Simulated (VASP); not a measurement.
# BaSrBr2F2 (P1) in VASP: single point with r2SCAN

Aim: the single point of BaSrBr2F2 with r2SCAN.

Everything below comes from runs of VASP 6.6.1. Logs are shortened: lines on timing, memory, paths and dates and some standing lists are left out, and cuts for length are marked.

### Step 1. The cell of the first run

The typed cell holds 6 atoms: a = 4.501 Å, b = 4.510 Å, c = 7.433 Å, α = 90.15°, β = 90.12°, γ = 90.10°.

### Step 2. Single point, r2SCAN

File POSCAR:

```
BaSrBr2F2
1.0
    4.5014150000     -0.0040070000     -0.0047390000
   -0.0040070000      4.5096090000     -0.0058420000
   -0.0078230000     -0.0096420000      7.4329190000
Ba Sr Br F
1 1 2 2
Direct
    0.2244540000      0.2600280000      0.1891810000
    0.7664630000      0.7405310000      0.8057480000
    0.2312220000      0.2570330000      0.6384440000
    0.7467800000      0.7390570000      0.3417100000
    0.7656510000      0.2841670000      0.0178070000
    0.2324380000      0.7432590000      0.9922100000
```

File INCAR.step1:

```
SYSTEM = BaSrBr2F2
  PREC = Accurate
  ENCUT = 580
  ISMEAR = -1
  SIGMA = 0.0346
  LREAL = .FALSE.
  LASPH = .TRUE.
  NELM = 120
  NBANDS = 33
  GGA = PE
  ALGO = Normal
  EDIFF = 1E-5
  LWAVE = .TRUE.
  LCHARG = .FALSE.
  GGA_COMPAT = .FALSE.
```

File INCAR.step2:

```
SYSTEM = BaSrBr2F2
  PREC = Accurate
  ENCUT = 580
  EDIFF = 1E-6
  ISMEAR = -1
  SIGMA = 0.0346
  LREAL = .FALSE.
  LASPH = .TRUE.
  NELM = 120
  ALGO = Normal
  ISIF = 2
  LWAVE = .FALSE.
  LCHARG = .TRUE.
  METAGGA = R2SCAN
  LMIXTAU = .TRUE.
  LELF = .TRUE.
  LVHAR = .TRUE.
  NBANDS = 33
  ISTART = 1
  GGA_COMPAT = .FALSE.
```

File KPOINTS:

```
Automatic mesh
0
Gamma
  4 4 3
  0.5 0.5 0.5
```

Potentials or basis: VASP PAW PBE potentials, release 64 (Ba_sv, Sr_sv, Br, F).

Command:

```
cat potpaw_PBE.64/Ba_sv/POTCAR potpaw_PBE.64/Sr_sv/POTCAR potpaw_PBE.64/Br/POTCAR potpaw_PBE.64/F/POTCAR > POTCAR
cp INCAR.step1 INCAR
mpirun -np 1 vasp_std > vasp.out
cp INCAR.step2 INCAR
mpirun -np 1 vasp_std > vasp.out
```

OUTCAR:

```text
SYSTEM = BaSrBr2F2
   PREC = Accurate
   ENCUT = 580
   EDIFF = 1E-6
   ISMEAR = -1
   LREAL = .FALSE.
   LASPH = .TRUE.
   NELM = 120
   ISIF = 2
   METAGGA = R2SCAN
   ISTART = 1

 ion  position               nearest neighbor table
   1  0.224  0.260  0.189-   5 2.43   6 2.63   6 2.75   5 2.75   4 3.25   3 3.34   4 3.38   4 3.38
                             4 3.52   2 4.13   2 4.22   2 4.34   2 4.42
   2  0.766  0.741  0.806-   6 2.51   5 2.60   6 2.78   5 2.91   3 3.27   3 3.37   4 3.45   3 3.47
                             3 3.58   1 4.13   1 4.22   1 4.34   1 4.42
   3  0.231  0.257  0.638-   2 3.27   1 3.34   2 3.37   2 3.47   2 3.58
   4  0.747  0.739  0.342-   1 3.25   1 3.38   1 3.38   2 3.45   1 3.52
   5  0.766  0.284  0.018-   1 2.43   2 2.60   1 2.75   2 2.91
   6  0.232  0.743  0.992-   2 2.51   1 2.63   1 2.75   2 2.78

  LATTYP: Found a triclinic cell.
 ALAT       =     8.6839688918
 B/A-ratio  =     0.5193033992
 C/A-ratio  =     0.5183596733
 COS(alpha) =     0.0017773439
 COS(beta)  =     0.0027239581
 COS(gamma) =     0.5170850536

  Lattice vectors:

 A1 = (  -0.0118300000,   4.4999670000,   7.4270770000)
 A2 = (  -0.0040070000,   4.5096090000,  -0.0058420000)
 A3 = (  -4.5014150000,   0.0040070000,   0.0047390000)

Analysis of symmetry for initial positions (statically):
=====================================================================
 Subroutine PRICEL returns:
 Original cell was already a primitive cell.

 Routine SETGRP: Setting up the symmetry group for a
 triclinic supercell.

 Subroutine GETGRP returns: Found  1 space group operations
 (whereof  1 operations were pure point group operations)
 out of a pool of  2 trial point group operations.

The static configuration has the point symmetry C_1 .

Analysis of symmetry for dynamics (positions and initial velocities):
=====================================================================
 Subroutine PRICEL returns:
 Original cell was already a primitive cell.

 Routine SETGRP: Setting up the symmetry group for a
 triclinic supercell.

 Subroutine GETGRP returns: Found  1 space group operations
 (whereof  1 operations were pure point group operations)
 out of a pool of  2 trial point group operations.

The dynamic configuration has the point symmetry C_1 .

 Subroutine INISYM returns: Found  1 space group operations
[... 103 lines left out ...]
   NELM   =    120;   NELMIN=  2; NELMDL=  0     # of ELM steps
   EDIFF  = 0.1E-05   stopping-criterion for ELM
   LREAL  =      F    real-space projection
   EDIFFG = 0.1E-04   stopping-criterion for IOM
   NSW    =      0    number of steps for IOM
   IBRION =     -1    ionic relax: 0-MD 1-quasi-New 2-CG
   NFREE  =      0    steps in history (QN), initial steepest desc. (CG)
   ISIF   =      2    stress and relaxation
   ISYM   =      2    0-nonsym 1-usesym 2-fastsym
   POTIM  = 0.5000    time-step for ionic-motion
   TEBEG  =    0.0;   TEEND  =   0.0 temperature during run
   PSTRESS=    0.0 pullay stress
   NELECT =      48.0000    total number of electrons
   NUPDOWN=      -1.0000    fix difference up-down
   EMIN   =  10.00;   EMAX   =-10.00  energy-range for DOS
   EFERMI =   0.00;   METHOD = LEGACY
   ISMEAR =    -1;   SIGMA  =   0.03  broadening in eV -4-tet -1-fermi 0-gaus
   EFERMI_NEDOS =   21; number of points for ismear=-14 and -15
   IALGO  =     38    algorithm
   IMIX   =      4    mixing-type and parameters
     AMIX     =   0.40;   BMIX     =  1.00
     AMIX_MAG =   1.60;   BMIX_MAG =  1.00
  volume/ion in A,a.u.               =      25.15       169.70
  Fermi-wavevector in a.u.,A,eV,Ry     =   1.117566  2.111894 16.993058  1.248955
  Thomas-Fermi vector in A             =   2.254190
   LORBIT       =      0    0 simple, 1 ext, 2 COOP (PROOUT), +10 PAW based schemes
   METAGGA = R2SCAN    functional components
   LHFCALC =     F    Hartree Fock is set to
   AEXX    =    0.0000 exact exchange contribution
   IVDW    =     0    specifies the selected vdW correction
   LEPSILON=     F    determine dielectric tensor
   LRPA    =     F    only Hartree local field effects (RPA)
 non-spin polarized calculation
  energy-cutoff  :      580.00
  volume of cell :      150.88
 maximum number of plane-waves:      4807
   NGX = 17   NGY = 17   NGZ = 29

 number of electron      47.9999992 magnetization

 Free energy of the ion-electron system (eV)
  ---------------------------------------------------
  ext. energy  EPLUGINS =         0.00000000
  ---------------------------------------------------
  free energy    TOTEN  =       -94.16224897 eV

  energy without entropy =      -94.16224897  energy(sigma->0) =      -94.16224897

 E-fermi :   0.4483     XC(G=0):  -9.1894

 val. band max:       -0.3487290117   @ k =  -0.1250   0.1250   0.1667
 cond. band min:       5.7399651659   @ k =  -0.1250  -0.1250   0.1667
 fundamental gap:      6.0886941776
 Fermi energy:         0.4483052458

 k-point     1 :       0.1250    0.1250    0.1667
  band No.  band energies     occupation
      1     -34.8321      2.00000
      2     -25.7938      2.00000
      3     -22.5682      2.00000
      4     -22.5036      2.00000
      5     -16.2082      2.00000
      6     -16.1500      2.00000
[... 853 lines left out ...]
     32       8.1406      0.00000
     33       8.2960      0.00000

------------------------ aborting loop because EDIFF is reached ----------------------------------------

  FORCE on cell =-STRESS in cart. coord.  units (eV):
  Direction    XX          YY          ZZ          XY          YZ          ZX
  --------------------------------------------------------------------------------------
  -------------------------------------------------------------------------------------
  Total       -0.9126767     -1.2704291     -0.7498805     -0.1276067      0.3612027      0.8628785
  in kB       -9.6912938    -13.4901015     -7.9626355     -1.3549968      3.8354455      9.1625096
  external PRESSURE =     -10.3813436 kB  Pullay stress =       0.0000000 kB

 VOLUME and BASIS-vectors are now :
 -----------------------------------------------------------------------------
  energy-cutoff  :      580.00
  volume of cell :      150.88
      direct lattice vectors                 reciprocal lattice vectors
     4.501415000 -0.004007000 -0.004739000     0.222152790  0.000197696  0.000234068
    -0.004007000  4.509609000 -0.005842000     0.000197696  0.221749263  0.000287862
    -0.007823000 -0.009642000  7.432919000     0.000141793  0.000174413  0.134537023

 POSITION                                       TOTAL-FORCE (eV/Angst)
 -----------------------------------------------------------------------------------
      1.00784      1.16990      1.40358         0.969829     -0.311179      0.321828
      3.44090      3.32867      5.98110        -0.152669     -0.008829      0.437105
      1.03480      1.15204      4.74291         0.119813     -0.096463      0.537514
      3.35593      3.32657      2.53205        -0.212339      0.322604      0.453620
      3.44523      1.27824      0.12707        -0.874396     -0.202461     -1.233478
      1.03556      3.34131      7.36957         0.149761      0.296328     -0.516589
 -----------------------------------------------------------------------------------
    total drift:                                0.000710     -0.000606      0.000550

  FREE ENERGIE OF THE ION-ELECTRON SYSTEM (eV)
  ---------------------------------------------------
  free  energy   TOTEN  =       -94.1622489746 eV

  energy  without entropy=      -94.1622489745  energy(sigma->0) =      -94.16224897
```

Run time: 7.7 min. Hardware: 1 thread of Intel Xeon 8481C, shared host; peak memory 0.38 GiB.

What came out:

```
Free energy            : -94.1622 eV
Pressure               : -1.0 GPa
Largest force          : 1.525 eV/Å
Band gap on the k mesh : 6.09 eV
```

Forces on the atoms (eV/Å):
```
Ba   0.970 -0.311  0.322
Sr  -0.153 -0.009  0.437
Br   0.120 -0.096  0.538
Br  -0.212  0.323  0.454
F   -0.874 -0.202 -1.233
F    0.150  0.296 -0.517
```

Levels at points of the mesh, in eV from the valence-band top:
```csv
k point,band 20,band 21,band 22,band 23,band 24,band 25,band 26,band 27,band 28,band 29
"(0.12, 0.12, 0.17)",-0.97,-0.85,-0.29,-0.11,0.00,6.11,6.22,7.05,7.25,7.42
```

Caveat: the PAW data sets were made with another functional, which shifts forces and pressure a little; spin-orbit coupling is left out, which moves the levels of the heavy elements; a shifted mesh leaves out Γ, where band edges can lie. A k mesh can miss the band edges.
